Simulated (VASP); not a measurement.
# Sc (P-1) in VASP: a series of runs

Runs on Sc. Level: LDA. Tasks: single point.

Program: VASP 6.6.1. These are calculated values, not measurements. Logs are shortened: lines on timing, memory, paths and dates and some standing lists are left out, and cuts for length are marked.

## 1. The cell of the first run

The typed cell holds 2 atoms: a = 3.309 Å, b = 3.323 Å, c = 5.268 Å, α = 90.21°, β = 90.57°, γ = 120.43°.

## 2. Single point, LDA (equal xy, yz and zx shear strains of -1 %)

File INCAR:

```
SYSTEM = Sc
ALGO = Normal ; EDIFF = 1E-6
ENCUT = 520 ; GGA = CA
ISIF = 2 ; ISMEAR = -1
LASPH = .TRUE. ; LCHARG = .FALSE.
LREAL = .FALSE. ; LWAVE = .FALSE.
NBANDS = 18 ; NELM = 100
PREC = Accurate ; SIGMA = 0.03
```

File KPOINTS:

```
k-points
0
G
  13 13 7
  0 0 0
```

File POSCAR:

```
Sc
1.0
    3.3087978973     -0.0165439895     -0.0165439895
   -1.6687264638      2.8737750297     -0.0060555204
   -0.0263400000     -0.0263400000      5.2680000000
Sc
2
Direct
    0.3333333333      0.6666666667      0.2500000000
    0.6666666667      0.3333333333      0.7500000000
```

Potentials or basis: VASP PAW LDA potentials, release 64 (Sc_sv).

Run with:

```sh
$ cat potpaw_LDA.64/Sc_sv/POTCAR > POTCAR
$ mpirun -np 1 vasp_std > vasp.out
```

OUTCAR:

```text
SYSTEM = Sc
   EDIFF = 1E-6
   ENCUT = 520
   GGA = CA
   ISIF = 2
   ISMEAR = -1
   LASPH = .TRUE.
   LREAL = .FALSE.
   NELM = 100
   PREC = Accurate

 ion  position               nearest neighbor table
   1  0.333  0.667  0.250-   2 3.23   2 3.24   2 3.25   2 3.26   2 3.27   2 3.27
   2  0.667  0.333  0.750-   1 3.23   1 3.24   1 3.25   1 3.26   1 3.27   1 3.27

  LATTYP: Found a triclinic cell.
 ALAT       =     3.2945582802
 B/A-ratio  =     1.0043472705
 C/A-ratio  =     1.5990403721
 COS(alpha) =     0.0099745013
 COS(beta)  =     0.0136846555
 COS(gamma) =     0.4934979113

  Lattice vectors:

 A1 = (   1.6400714335,   2.8572310402,  -0.0225995099)
 A2 = (   3.3087978973,  -0.0165439895,  -0.0165439895)
 A3 = (   0.0263400000,   0.0263400000,  -5.2680000000)

Analysis of symmetry for initial positions (statically):
=====================================================================
 Subroutine PRICEL returns:
 Original cell was already a primitive cell.

 Routine SETGRP: Setting up the symmetry group for a
 triclinic supercell.

 Subroutine GETGRP returns: Found  2 space group operations
 (whereof  2 operations were pure point group operations)
 out of a pool of  2 trial point group operations.

The static configuration has the point symmetry S_2 .

Analysis of symmetry for dynamics (positions and initial velocities):
=====================================================================
 Subroutine PRICEL returns:
 Original cell was already a primitive cell.

 Routine SETGRP: Setting up the symmetry group for a
 triclinic supercell.

 Subroutine GETGRP returns: Found  2 space group operations
 (whereof  2 operations were pure point group operations)
 out of a pool of  2 trial point group operations.

The dynamic configuration has the point symmetry S_2 .

 Subroutine INISYM returns: Found  2 space group operations
 (whereof  2 operations are pure point group operations),
 and found     1 'primitive' translations

----------------------------------------------------------------------------------------

                                     Primitive cell

  volume of cell :      49.9441

  direct lattice vectors                    reciprocal lattice vectors
     3.308797897 -0.016543989 -0.016543989     0.303116627  0.176016995  0.002395668
    -1.668726464  2.873775030 -0.006055520     0.001753751  0.348996404  0.001753751
    -0.026340000 -0.026340000  5.268000000     0.000953944  0.000953944  0.189834900

[... 81 lines left out ...]
   ENCUT  =  520.0 eV  38.22 Ry    6.18 a.u.   6.15  6.18  9.80*2*pi/ulx,y,z
   NELM   =    100;   NELMIN=  2; NELMDL= -5     # of ELM steps
   EDIFF  = 0.1E-05   stopping-criterion for ELM
   LREAL  =      F    real-space projection
   EDIFFG = 0.1E-04   stopping-criterion for IOM
   NSW    =      0    number of steps for IOM
   IBRION =     -1    ionic relax: 0-MD 1-quasi-New 2-CG
   NFREE  =      0    steps in history (QN), initial steepest desc. (CG)
   ISIF   =      2    stress and relaxation
   ISYM   =      2    0-nonsym 1-usesym 2-fastsym
   POTIM  = 0.5000    time-step for ionic-motion
   TEBEG  =    0.0;   TEEND  =   0.0 temperature during run
   PSTRESS=    0.0 pullay stress
   NELECT =      22.0000    total number of electrons
   NUPDOWN=      -1.0000    fix difference up-down
   EMIN   =  10.00;   EMAX   =-10.00  energy-range for DOS
   EFERMI =   0.00;   METHOD = LEGACY
   ISMEAR =    -1;   SIGMA  =   0.03  broadening in eV -4-tet -1-fermi 0-gaus
   EFERMI_NEDOS =   21; number of points for ismear=-14 and -15
   IALGO  =     38    algorithm
   IMIX   =      4    mixing-type and parameters
     AMIX     =   0.40;   BMIX     =  1.00
     AMIX_MAG =   1.60;   BMIX_MAG =  1.00
  volume/ion in A,a.u.               =      24.97       168.52
  Fermi-wavevector in a.u.,A,eV,Ry     =   1.245626  2.353892 21.110583  1.551584
  Thomas-Fermi vector in A             =   2.379840
   LORBIT       =      0    0 simple, 1 ext, 2 COOP (PROOUT), +10 PAW based schemes
   GGA     = CA    functional components
   LHFCALC =     F    Hartree Fock is set to
   AEXX    =    0.0000 exact exchange contribution
   IVDW    =     0    specifies the selected vdW correction
   LEPSILON=     F    determine dielectric tensor
   LRPA    =     F    only Hartree local field effects (RPA)
 non-spin polarized calculation
  energy-cutoff  :      520.00
  volume of cell :       49.94
 maximum number of plane-waves:      1365
 NGX is ok and might be reduce to    28

 number of electron      22.0000000 magnetization

 Free energy of the ion-electron system (eV)
  ---------------------------------------------------
  ext. energy  EPLUGINS =         0.00000000
  ---------------------------------------------------
  free energy    TOTEN  =       -13.36186043 eV

  energy without entropy =      -13.34781165  energy(sigma->0) =      -13.35483604

 E-fermi :   3.3922     XC(G=0): -10.0900

 val. band max:        3.3919664169   @ k =  -0.0000  -0.3846   0.1429
 cond. band min:       3.3932511005   @ k =   0.3077   0.4615   0.4286
 fundamental gap:      0.0012846836
 Fermi energy:         3.3922418765

 k-point     1 :       0.0000    0.0000    0.0000
  band No.  band energies     occupation
      1     -45.4656      2.00000
      2     -45.3998      2.00000
      3     -24.6195      2.00000
      4     -24.2889      2.00000
      5     -24.2854      2.00000
      6     -24.2299      2.00000
[... 481 lines left out ...]
      5     -24.4484      2.00000
      6     -24.3511      2.00000
[... 10 lines left out ...]
     17       6.5038      0.00000
     18       6.8821      0.00000

 [... further k-points ...]

------------------------ aborting loop because EDIFF is reached ----------------------------------------

  FORCE on cell =-STRESS in cart. coord.  units (eV):
  Direction    XX          YY          ZZ          XY          YZ          ZX
  --------------------------------------------------------------------------------------
  -------------------------------------------------------------------------------------
  Total       -1.4480703     -1.4475550     -2.0110994      0.1058881      0.0808072      0.0807508
  in kB      -46.4532420    -46.4367122    -64.5148852      3.3968263      2.5922465      2.5904395
  external PRESSURE =     -52.4682798 kB  Pullay stress =       0.0000000 kB

 VOLUME and BASIS-vectors are now :
 -----------------------------------------------------------------------------
  energy-cutoff  :      520.00
  volume of cell :       49.94
      direct lattice vectors                 reciprocal lattice vectors
     3.308797897 -0.016543989 -0.016543989     0.303116627  0.176016995  0.002395668
    -1.668726464  2.873775030 -0.006055520     0.001753751  0.348996404  0.001753751
    -0.026340000 -0.026340000  5.268000000     0.000953944  0.000953944  0.189834900

 POSITION                                       TOTAL-FORCE (eV/Angst)
 -----------------------------------------------------------------------------------
     -0.01614      1.90375      1.30745         0.012929      0.000060      0.000797
      1.62987      0.92714      3.93795        -0.012929     -0.000060     -0.000797
 -----------------------------------------------------------------------------------
    total drift:                                0.000000     -0.000000     -0.000000

  FREE ENERGIE OF THE ION-ELECTRON SYSTEM (eV)
  ---------------------------------------------------
  free  energy   TOTEN  =       -13.3618604268 eV

  energy  without entropy=      -13.3478116510  energy(sigma->0) =      -13.35483604
```

OSZICAR:

```text
N       E                     dE             d eps       ncg     rms          rms(c)
DAV:   1     0.362692801697E+03    0.36269E+03   -0.10740E+04 21384   0.133E+03
DAV:   2     0.612532267582E+01   -0.35657E+03   -0.34919E+03 27280   0.553E+02
DAV:   3    -0.144350974423E+02   -0.20560E+02   -0.19735E+02 35732   0.168E+02
DAV:   4    -0.148336141472E+02   -0.39852E+00   -0.38664E+00 32896   0.207E+01
DAV:   5    -0.148386689281E+02   -0.50548E-02   -0.50505E-02 36882   0.259E+00    0.751E+00
DAV:   6    -0.135401512574E+02    0.12985E+01   -0.29850E+00 28466   0.195E+01    0.215E+00
DAV:   7    -0.133773072129E+02    0.16284E+00   -0.66664E-01 29780   0.820E+00    0.813E-01
DAV:   8    -0.133631979015E+02    0.14109E-01   -0.35592E-02 25750   0.258E+00    0.249E-01
DAV:   9    -0.133618295412E+02    0.13684E-02   -0.84141E-03 31572   0.957E-01    0.218E-02
DAV:  10    -0.133618598792E+02   -0.30338E-04   -0.11335E-04 31204   0.146E-01    0.445E-03
DAV:  11    -0.133618604268E+02   -0.54761E-06   -0.27299E-06 25828   0.178E-02
   1 F= -.13361860E+02 E0= -.13354836E+02  d E =-.140488E-01
```

stdout:

```text
POSCAR found type information on POSCAR Sc
 POSCAR found :  1 types and       2 ions
 scaLAPACK will be used
 LDA part: xc-table for (Slater(with rela. corr.)+CA(PZ))
 , standard interpolation
 POSCAR, INCAR and KPOINTS ok, starting setup
 FFT: planning ... GRIDC
 FFT: planning ... GRID_SOFT
 FFT: planning ... GRID
 WAVECAR not read
 entering main loop
```

Run time: 5.9 min. Hardware: 1 thread of AMD EPYC 9R14 (Zen 4), shared host; peak memory 0.47 GiB.

What came out:

- Free energy: -13.3619 eV
- Pressure: -5.2 GPa
- Largest force: 0.013 eV/Å
- Band gap on the k mesh: zero (bands 11 and 12 overlap by 1.19 eV)

Forces in eV/Å, atoms in the order of the input:
```
Sc   0.013  0.000  0.001
Sc  -0.013  0.000 -0.001
```

Stress tensor (GPa, compression positive):
```
-4.65  0.34  0.26
 0.34 -4.64  0.26
 0.26  0.26 -6.45
```

Caveat: the cell differs from its parent crystal (equal xy, yz and zx shear strains of -1 %); the cell stands under tension.

## 3. Single point, LDA (equal xy, yz and zx shear strains of +1 %)

File INCAR:

```
SYSTEM = Sc
PREC = Accurate
ENCUT = 520
EDIFF = 1E-6
ISMEAR = -1
SIGMA = 0.03
LREAL = .FALSE.
LASPH = .TRUE.
NELM = 60
ALGO = Normal
ISIF = 2
LWAVE = .FALSE.
LCHARG = .TRUE.
LELF = .TRUE.
LVHAR = .TRUE.
NBANDS = 18
```

File KPOINTS:

```
Automatic mesh
0
G
  13 13 7
  0 0 0
```

File POSCAR:

```
Sc
1.0
    3.3087978973      0.0165439895      0.0165439895
   -1.6400714334      2.8572310403      0.0060555204
    0.0263400000      0.0263400000      5.2680000000
Sc
2
Direct
    0.3333333333      0.6666666667      0.2500000000
    0.6666666667      0.3333333333      0.7500000000
```

Potentials or basis: VASP PAW LDA potentials, release 64 (Sc_sv).

Run with:

```sh
$ cat potpaw_LDA.64/Sc_sv/POTCAR > POTCAR
$ mpirun -np 1 vasp_std > vasp.out
```

It took 6.1 min on 1 thread of AMD EPYC 9R14 (Zen 4), shared host; peak memory 0.47 GiB.

Results (log left out):

| Property | Result |
| --- | --- |
| Free energy | -13.3619 eV |
| Pressure | -5.2 GPa |
| Largest force | 0.010 eV/Å |
| Band gap on the k mesh | zero (bands 11 and 12 overlap by 1.19 eV) |

Forces on the atoms (eV/Å):
```
Sc  -0.010  0.000  0.001
Sc   0.010  0.000 -0.001
```

Stress tensor (GPa, compression positive):
```
-4.64 -0.34 -0.26
-0.34 -4.64 -0.26
-0.26 -0.26 -6.45
```

Levels at points of the mesh, in eV from the Fermi level:
| k point | band 8 | band 9 | band 10 | band 11 | band 12 | band 13 | band 14 | band 15 |
| --- | --- | --- | --- | --- | --- | --- | --- | --- |
| (0.00, 0.00, 0.00) | -27.60 | -5.06 | -1.68 | 0.52 | 1.47 | 1.58 | 1.64 | 1.89 |

Caveat: the cell differs from its parent crystal (equal xy, yz and zx shear strains of +1 %); the cell stands under tension.
